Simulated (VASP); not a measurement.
# W (Im-3m) in VASP: notebook

W is run at these levels: PBE+D3(BJ); tasks: relaxation of cell and atoms, single point.

Program: VASP 6.6.1. These are calculated values, not measurements. Logs are shortened: lines on timing, memory, paths and dates and some standing lists are left out, and cuts for length are marked.

## Step 1: The cell of the first run

The structure is cubic, space group Im-3m (No. 229). The conventional cell has a = 3.165 Å, b = 3.165 Å, c = 3.165 Å, α = 90.00°, β = 90.00°, γ = 90.00°. W (site symmetry m-3m) has 14 W at 2.74 to 3.16 Å within 3.6 Å.

## Step 2: Relaxation of cell and atoms, PBE+D3(BJ)

Contents of INCAR:

```
PREC = Accurate ; ENCUT = 500
EDIFF = 1E-7 ; ISMEAR = 0
SIGMA = 0.1 ; LREAL = F
LASPH = T ; NELM = 120
ALGO = Normal ; ISIF = 3
LWAVE = F ; LCHARG = F
GGA = PE ; IVDW = 12
IBRION = 2 ; NSW = 100
EDIFFG = -0.002 ; GGA_COMPAT = F
NELMIN = 4
```

Contents of KPOINTS:

```
regular mesh
0
Gamma
  18 18 18
```

Contents of POSCAR:

```
W
1.0
   -1.5824000000      1.5824000000      1.5824000000
    1.5824000000     -1.5824000000      1.5824000000
    1.5824000000      1.5824000000     -1.5824000000
W
1
Direct
    0.0000000000      0.0000000000      0.0000000000
```

Potentials or basis: VASP PAW PBE potentials, release 64 (W_sv).

Launch:

```bash
cat potpaw_PBE.64/W_sv/POTCAR > POTCAR
mpirun -np 1 vasp_std > vasp.out
```

OUTCAR:

```text
PREC = Accurate
   ENCUT = 500
   EDIFF = 1E-7
   ISMEAR = 0
   LREAL = F
   LASPH = T
   NELM = 120
   ISIF = 3
   GGA = PE
   IVDW = 12
   IBRION = 2
   NSW = 100
   EDIFFG = -0.002
   NELMIN = 4
 IVDW          = 12

 ion  position               nearest neighbor table
   1  0.000  0.000  0.000-

  LATTYP: Found a body centered cubic cell.
 ALAT       =     3.1648000000

  Lattice vectors:

 A1 = (  -1.5824000000,   1.5824000000,   1.5824000000)
 A2 = (   1.5824000000,  -1.5824000000,   1.5824000000)
 A3 = (   1.5824000000,   1.5824000000,  -1.5824000000)

Analysis of symmetry for initial positions (statically):
=====================================================================
 Subroutine PRICEL returns:
 Original cell was already a primitive cell.

 Routine SETGRP: Setting up the symmetry group for a
 body centered cubic supercell.

 Subroutine GETGRP returns: Found 48 space group operations
 (whereof 48 operations were pure point group operations)
 out of a pool of 48 trial point group operations.

The static configuration has the point symmetry O_h .

Analysis of symmetry for dynamics (positions and initial velocities):
=====================================================================
 Subroutine PRICEL returns:
 Original cell was already a primitive cell.

 Routine SETGRP: Setting up the symmetry group for a
 body centered cubic supercell.

 Subroutine GETGRP returns: Found 48 space group operations
 (whereof 48 operations were pure point group operations)
 out of a pool of 48 trial point group operations.

The dynamic configuration has the point symmetry O_h .

 Subroutine INISYM returns: Found 48 space group operations
 (whereof 48 operations are pure point group operations),
 and found     1 'primitive' translations

----------------------------------------------------------------------------------------

                                     Primitive cell

  volume of cell :      15.8493

  direct lattice vectors                    reciprocal lattice vectors
    -1.582400000  1.582400000  1.582400000     0.000000000  0.315975733  0.315975733
     1.582400000 -1.582400000  1.582400000     0.315975733  0.000000000  0.315975733
     1.582400000  1.582400000 -1.582400000     0.315975733  0.315975733  0.000000000

  length of vectors
     2.740797198  2.740797198  2.740797198     0.446857167  0.446857167  0.446857167

  position of ions in fractional coordinates (direct lattice)
     0.000000000  0.000000000  0.000000000

  ion indices of the primitive-cell ions
   primitive index   ion index
[... 66 lines left out ...]
   ICHARG =      2    charge: 1-file 2-atom 10-const
   ISPIN  =      1    spin polarized calculation?
   LNONCOLLINEAR =      F non collinear calculations
   LSORBIT =      F    spin-orbit coupling
   LASPH  =      T    aspherical Exc in radial PAW
   ENCUT  =  500.0 eV  36.75 Ry    6.06 a.u.   5.00  5.00  5.00*2*pi/ulx,y,z
   NELM   =    120;   NELMIN=  4; NELMDL= -5     # of ELM steps
   EDIFF  = 0.1E-06   stopping-criterion for ELM
   LREAL  =      F    real-space projection
   EDIFFG = -.2E-02   stopping-criterion for IOM
   NSW    =    100    number of steps for IOM
   IBRION =      2    ionic relax: 0-MD 1-quasi-New 2-CG
   NFREE  =      1    steps in history (QN), initial steepest desc. (CG)
   ISIF   =      3    stress and relaxation
   ISYM   =      2    0-nonsym 1-usesym 2-fastsym
   POTIM  = 0.5000    time-step for ionic-motion
   TEBEG  =    0.0;   TEEND  =   0.0 temperature during run
   PSTRESS=    0.0 pullay stress
   NELECT =      14.0000    total number of electrons
   NUPDOWN=      -1.0000    fix difference up-down
   EMIN   =  10.00;   EMAX   =-10.00  energy-range for DOS
   EFERMI =   0.00;   METHOD = LEGACY
   ISMEAR =     0;   SIGMA  =   0.10  broadening in eV -4-tet -1-fermi 0-gaus
   EFERMI_NEDOS =   21; number of points for ismear=-14 and -15
   IALGO  =     38    algorithm
   IMIX   =      4    mixing-type and parameters
     AMIX     =   0.40;   BMIX     =  1.00
     AMIX_MAG =   1.60;   BMIX_MAG =  1.00
  volume/ion in A,a.u.               =      15.85       106.96
  Fermi-wavevector in a.u.,A,eV,Ry     =   1.570777  2.968338 33.570210  2.467341
  Thomas-Fermi vector in A             =   2.672460
   LORBIT       =      0    0 simple, 1 ext, 2 COOP (PROOUT), +10 PAW based schemes
   GGA     = PE    functional components
   LHFCALC =     F    Hartree Fock is set to
   AEXX    =    0.0000 exact exchange contribution
   IVDW    =    12    specifies the selected vdW correction
   LEPSILON=     F    determine dielectric tensor
   LRPA    =     F    only Hartree local field effects (RPA)
 conjugate gradient relaxation of ions
 non-spin polarized calculation
 Gauss-broadening in eV      SIGMA  =   0.10
  energy-cutoff  :      500.00
  volume of cell :       15.85
 maximum number of plane-waves:       418
   NGX =  9   NGY =  9   NGZ =  9

--------------------------------------- Ionic step        1  -------------------------------------------

 number of electron      14.0000004 magnetization

 Free energy of the ion-electron system (eV)
  ---------------------------------------------------
  ext. energy  EPLUGINS =         0.00000000
  ---------------------------------------------------
  free energy    TOTEN  =       -12.94506294 eV

  energy without entropy =      -12.94159317  energy(sigma->0) =      -12.94332805

------------------------ aborting loop because EDIFF is reached ----------------------------------------

 Edisp (eV)   -0.69540

 E8    (eV) :    -0.3565
[... 69 lines left out ...]
--------------------------------------- Ionic step        3  -------------------------------------------

 number of electron      14.0000004 magnetization

 Free energy of the ion-electron system (eV)
  ---------------------------------------------------
  ext. energy  EPLUGINS =         0.00000000
  ---------------------------------------------------
  free energy    TOTEN  =       -12.94281839 eV

  energy without entropy =      -12.93936573  energy(sigma->0) =      -12.94109206

 E-fermi :  11.4917     XC(G=0): -13.6604

 val. band max:       11.4886035359   @ k =  -0.2778   0.3333   0.2222
 cond. band min:      11.5027945304   @ k =   0.5000   0.5000   0.2222
 fundamental gap:      0.0141909945
 Fermi energy:        11.4916655528

 k-point     1 :       0.0000    0.0000    0.0000
  band No.  band energies     occupation
      1     -62.6801      2.00000
      2     -26.2371      2.00000
      3     -26.2371      2.00000
      4     -26.2371      2.00000
      5       1.8378      2.00000
      6      10.2619      2.00000
      7      10.2619      2.00000
      8      10.2619      2.00000
      9      13.7666      0.00000
     10      13.7666      0.00000
     11      26.0196      0.00000
[... 309 lines left out ...]
 k-point    24 :       0.3889    0.1111    0.0000
  band No.  band energies     occupation
      1     -62.5437      2.00000
      2     -27.4597      2.00000
      3     -26.6959      2.00000
      4     -26.3022      2.00000
      5       5.6380      2.00000
      6       8.0649      2.00000
      7      10.9100      2.00000
      8      13.5375      0.00000
      9      14.8763      0.00000
     10      17.9578      0.00000
     11      22.4720      0.00000

 [... further k-points ...]

------------------------ aborting loop because EDIFF is reached ----------------------------------------

 Edisp (eV)   -0.69783

 E8    (eV) :    -0.3578
[... 24 lines left out ...]
  FREE ENERGIE OF THE ION-ELECTRON SYSTEM (eV)
  ---------------------------------------------------
  free  energy   TOTEN  =       -13.6406492022 eV

  energy  without entropy=      -13.6371965448  energy(sigma->0) =      -13.63892287

 reached required accuracy - stopping structural energy minimisation
```

Wall time 1.7 min (1 thread of Intel Xeon 8481C, shared host); peak memory 0.17 GiB.

What came out:

```
Free energy                           : -13.6406 eV
Relaxed volume                        : 15.80 Å³/atom
Relaxed cell                          : a = 2.738 Å, b = 2.738 Å, c = 2.738 Å, α = 109.47°, β = 109.47°, γ = 109.47°
Space group after relaxing (to 0.1 Å) : Im-3m (No. 229)
Energy gained by relaxing             : 0.2 meV/atom
Ionic steps                           : 3
Pressure after relaxing               : 0.0 GPa
Band gap on the k mesh                : zero (bands 7 and 8 overlap by 6.43 eV)
Dispersion energy per atom            : -0.698 eV
```

The path:
| step | energy change (eV) | largest force (eV/Å) | pressure (GPa) | volume (Å³) |
| --- | --- | --- | --- | --- |
| 1 | 0.0000 | 0.0000 | -1.08 | 15.85 |
| 2 | 0.0022 | 0.0000 | 4.03 | 15.61 |
| 3 | -0.0002 | 0.0000 | 0.01 | 15.80 |

Final structure:
```
W
1.0
    -1.58062    1.58062    1.58062
     1.58062   -1.58062    1.58062
     1.58062    1.58062   -1.58062
W
1
Direct
  0.00000 0.00000 0.00000
```

Caveat: spin-orbit coupling is left out, which moves the levels of the heavy elements.

## Step 3: Single point, PBE+D3(BJ)

Contents of INCAR:

```
SYSTEM = W
PREC = Accurate
ENCUT = 500
EDIFF = 1E-6
ISMEAR = 0
SIGMA = 0.1
LREAL = .FALSE.
LASPH = .TRUE.
NELM = 120
ALGO = Normal
ISIF = 2
LWAVE = .FALSE.
LCHARG = .TRUE.
GGA = PE
IVDW = 12
LELF = .TRUE.
LVHAR = .TRUE.
NBANDS = 13
GGA_COMPAT = .FALSE.
```

Contents of KPOINTS:

```
Automatic mesh
0
G
  8 8 8
  0 0 0
```

POSCAR is that of step 2.

Potentials or basis: VASP PAW PBE potentials, release 64 (W_sv).

Launch:

```bash
cat potpaw_PBE.64/W_sv/POTCAR > POTCAR
mpirun -np 1 vasp_std > vasp.out
```

It took 4.6 s on 1 thread of Intel Xeon (Emerald Rapids), shared host; peak memory 0.13 GiB.

The run converged. Its results:

```yaml
Free_energy: -13.6446 eV
Pressure: -0.7 GPa
Band_gap_on_the_k_mesh: zero (bands 7 and 8 overlap by 6.40 eV)
Dispersion_energy_per_atom: -0.695 eV
```

Levels at points of the mesh, in eV from the Fermi level:
| k point | band 3 | band 4 | band 5 | band 6 | band 7 | band 8 | band 9 | band 10 | band 11 | band 12 |
| --- | --- | --- | --- | --- | --- | --- | --- | --- | --- | --- |
| (0.00, 0.00, 0.00) | -37.52 | -37.52 | -9.42 | -1.01 | -1.01 | -1.01 | 2.48 | 2.48 | 14.74 | 14.74 |
| (0.50, 0.00, 0.00) | -37.94 | -37.53 | -6.06 | -3.35 | 0.90 | 2.38 | 3.36 | 6.37 | 11.31 | 11.71 |
| (0.50, 0.50, 0.50) | -38.43 | -38.43 | -5.62 | -5.62 | 5.39 | 5.39 | 5.39 | 8.47 | 8.47 | 8.47 |

Caveat: spin-orbit coupling is left out, which moves the levels of the heavy elements.

## Step 4: Single point, PBE+D3(BJ)

This run uses another cell than the first one, of 15.77 Å³/atom.

Contents of INCAR:

```
SYSTEM = W
ALGO     = Normal         ! electronic algorithm
EDIFF    = 1E-6           ! SCF threshold, eV
ENCUT    = 500            ! plane-wave cutoff, eV
GGA      = PE             ! functional
GGA_COMPAT= .FALSE.      
ISIF     = 2              ! what is computed and relaxed
ISMEAR   = 0              ! smearing method
IVDW     = 12             ! dispersion correction
LASPH    = .TRUE.         ! aspherical terms in the spheres
LCHARG   = .FALSE.        ! write CHGCAR
LREAL    = .FALSE.        ! projectors in reciprocal space
LWAVE    = .FALSE.        ! write WAVECAR
NBANDS   = 13             ! bands
NELM     = 120            ! most SCF steps
PREC     = Accurate       ! precision mode
SIGMA    = 0.1            ! smearing width, eV
```

Contents of KPOINTS:

```
k-points
0
G
  18 18 18
  0 0 0
```

Contents of POSCAR:

```
W
1.0
   -1.5796848319      1.5796848319      1.5796848319
    1.5796848319     -1.5796848319      1.5796848319
    1.5796848319      1.5796848319     -1.5796848319
W
1
Direct
    0.0000000000      0.0000000000      0.0000000000
```

Launch:

```bash
cat potpaw_PBE.64/W_sv/POTCAR > POTCAR
mpirun -np 1 vasp_std > vasp.out
```

Wall time 28 s (1 thread of Intel Xeon (Emerald Rapids), shared host); peak memory 0.16 GiB.

Results (log left out):

* Free energy: -13.6405 eV
* Pressure: 0.6 GPa
* Band gap on the k mesh: zero (bands 7 and 8 overlap by 6.44 eV)
* Dispersion energy per atom: -0.699 eV

Levels at points of the mesh, in eV from the Fermi level:
```tsv
k point	band 4	band 5	band 6	band 7	band 8	band 9	band 10	band 11
(0.00, 0.00, 0.00)	-37.72	-9.66	-1.23	-1.23	-1.23	2.28	2.28	14.53
(0.50, 0.00, 0.00)	-37.73	-6.31	-3.59	0.70	2.18	3.16	6.21	11.18
(0.50, 0.50, 0.50)	-38.64	-5.87	-5.87	5.21	5.21	5.21	8.29	8.29
```

Caveat: spin-orbit coupling is left out, which moves the levels of the heavy elements.

## Step 5: The runs side by side

```tsv
task	cell	k mesh	gap on the mesh (eV)	pressure (GPa)
relaxation of cell and atoms	relaxed from a = 2.741 Å, angles 109.5°, 1 atom	18 × 18 × 18	none	0.0
single point	a = 2.741 Å, angles 109.5°, 1 atom	8 × 8 × 8	none	-0.7
single point	a = 2.736 Å, angles 109.5°, 1 atom	18 × 18 × 18	none	0.6
```

Alike in all rows: level PBE+D3(BJ); potentials or basis VASP PAW PBE potentials, release 64 (W_sv); no spin polarisation; cutoff (eV) 500; smearing gaussian 0.1 eV.

Caveats: spin-orbit coupling is left out, which moves the levels of the heavy elements.

Absolute energies hang on the potentials; compare differences alone.

The gap in the log of VASP goes by the Fermi energy; the results here count the filled bands.